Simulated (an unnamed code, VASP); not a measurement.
**HgTe: VASP beside the unnamed code**

The input INCAR:

```
SYSTEM = HgTe
PREC = Accurate
ENCUT = 520
EDIFF = 1E-6
ISMEAR = -1
SIGMA = 0.05
LREAL = .False.
LASPH = .True.
NELM = 80
ALGO = Normal
ISIF = 2
LWAVE = .False.
LCHARG = .False.
NBANDS = 16
```

The input KPOINTS:

```
regular mesh
0
Gamma
  4 4 4
  0 0 0
```

Contents of POSCAR:

```
HgTe
1.0
    0.0000000000      3.2145000000      3.2145000000
    3.2145000000      0.0000000000      3.2145000000
    3.2145000000      3.2145000000      0.0000000000
Hg Te
1 1
Direct
    0.0000000000      0.0000000000      0.0000000000
    0.7500000000      0.7500000000      0.7500000000
```

Contents of input.yaml:

```yaml
crystal:
  lattice:
    - [0.0, 3.2145, 3.2145]
    - [3.2145, 0.0, 3.2145]
    - [3.2145, 3.2145, 0.0]
  atoms:
    - { symbol: Hg, position: [0.0, 0.0, 0.0] }
    - { symbol: Te, position: [0.75, 0.75, 0.75] }
hamiltonian:
  xc: lda
  pseudopotentials: { kind: paw }
kpoints:
  mp_grid: { grid: [4, 4, 4] }
  band_path:
    path:
      - [[0.0, 0.0, 0.0], [0.5, 0.0, 0.5], [0.5, 0.25, 0.75], [0.375, 0.375, 0.75], [0.0, 0.0, 0.0], [0.5, 0.5, 0.5], [0.625, 0.25, 0.625], [0.5, 0.25, 0.75], [0.5, 0.5, 0.5], [0.375, 0.375, 0.75]]
      - [[0.625, 0.25, 0.625], [0.5, 0.0, 0.5]]
    npoints: 14
scf:
  occupations: { method: fermi_dirac, width: 0.05 }
  n_extra_bands: 6
output:
  forces: true
  stress: true
  eigenvalues: true
  fatbands: true
```

Alike in both runs: functional LDA; k mesh 4 × 4 × 4; occupations fermi-dirac, width 0.05 eV; no spin polarisation.

```csv
,VASP,unnamed code
version,VASP 6.6.1,unnamed code
potentials or method,"VASP PAW LDA potentials, release 64 (Hg, Te)",unnamed-code PAW
plane-wave cutoff (eV),520,420
valence electrons in the cell,18,36
task,single point,band structure
```

|  | VASP | unnamed code | unnamed code less VASP |
| --- | --- | --- | --- |
| gap on the k mesh at the Fermi level (eV) | none | none | - |
| pressure (GPa) | 0.9 | 0.6 | -0.28 |

LDA's correlation is that of Perdew and Zunger in VASP and of Perdew and Wang (1992) in the unnamed code. A gap of «none» marks a metal or a gap that the smearing closes. VASP's potentials hold 18 valence electrons a cell and the unnamed code's 36, so a difference there can come from the potentials and not from the codes.

The k mesh is coarse, so the values compare programs but aren't converged. Neither program's run includes spin-orbit coupling.

How long it took:

- unnamed code: 8.7 s of wall time on 2 threads of an Arm Neoverse V2, started by `dft run input.yaml --threads 2 --pin off --max-ram 5632MiB --backend cpu --events-out ev --progress --plain --runs-dir out`.

Each time is that of a single run on a host shared with other jobs, which can slow it. A run may also have computed things that aren't shown. The unnamed code was a development build. These times show the scale of the cost.
